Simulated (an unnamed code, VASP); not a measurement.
## Ti in VASP and in the unnamed code

File INCAR:

```
  PREC = Accurate
  ENCUT = 520
  EDIFF = 1E-7
  ISMEAR = 0
  SIGMA = 0.15
  LREAL = F
  LASPH = T
  NELM = 100
  ALGO = Fast
  ISIF = 2
  LWAVE = F
  LCHARG = T
  GGA = CA
  LELF = T
  LVHAR = T
  NBANDS = 12
```

File KPOINTS:

```
Automatic mesh
0
Gamma
  22 22 22
```

Contents of POSCAR:

```
Ti
1.0
    0.0000000000      2.2173159675      1.7587750254
    2.2173159675      0.0000000000      1.7587750254
    2.2173159675      2.2173159675      0.0000000000
Ti
1
Direct
    0.0000000000      0.0000000000      0.0000000000
```

Input for the unnamed code:

```yaml
crystal:
  lattice:
    - [0.0, 2.2173159675, 1.7587750254]
    - [2.2173159675, 0.0, 1.7587750254]
    - [2.2173159675, 2.2173159675, 0.0]
  atoms:
    - { symbol: Ti, position: [0.0, 0.0, 0.0] }
basis:
  ecutwfc: 520.0
kpoints:
  mp_grid: { grid: [22, 22, 22] }
hamiltonian:
  xc: lda
  pseudopotentials: { kind: paw, paw: { folder: soft_1 } }
scf:
  occupations: { method: gaussian, width: 0.15 }
output:
  forces: true
  stress: true
  eigenvalues: true
  write_density: true
  write_potential: true
  elf: true
  volumetric_format: npy
```

Alike in both runs: task single point; functional LDA; k mesh 22 × 22 × 22; occupations gaussian, width 0.15 eV; no spin polarisation.

```csv
,VASP,unnamed code
version,VASP 6.6.1,unnamed code
potentials or method,"VASP PAW LDA potentials, release 64 (Ti_sv)","scalar-relativistic, plane waves, PAW"
plane-wave cutoff (eV),520,520
valence electrons in the cell,12,12
```

The unnamed code gave:

* gap on the k mesh at the Fermi level (eV): none
* pressure (GPa): -8.7
* traceless stress, the component that is largest in VASP (GPa): 1.28

Problem. Which values does VASP return?

Solution. gap on the k mesh at the Fermi level (eV): none; pressure (GPa): -8.7; traceless stress, the component that is largest in VASP (GPa): 1.26.

The unnamed code warns that its potentials were made for another functional, while VASP's fit it. LDA's correlation is that of Perdew and Zunger in VASP and of Perdew and Wang (1992) in the unnamed code. A gap of «none» marks a metal or a gap that the smearing closes.

Cost of the runs:

- unnamed code: 4.6 s of wall time on 1 thread of an AMD EPYC 9R45 (Zen 5), started by `dft run input.yaml --threads 1 --pin off --max-ram 2048MiB --backend cpu --events-out ev --progress --plain --runs-dir out`.

Each run was timed once on a host shared with other jobs, which can slow it. A time includes anything else that the run computed. The unnamed code was a development build. These times show the scale of the cost.
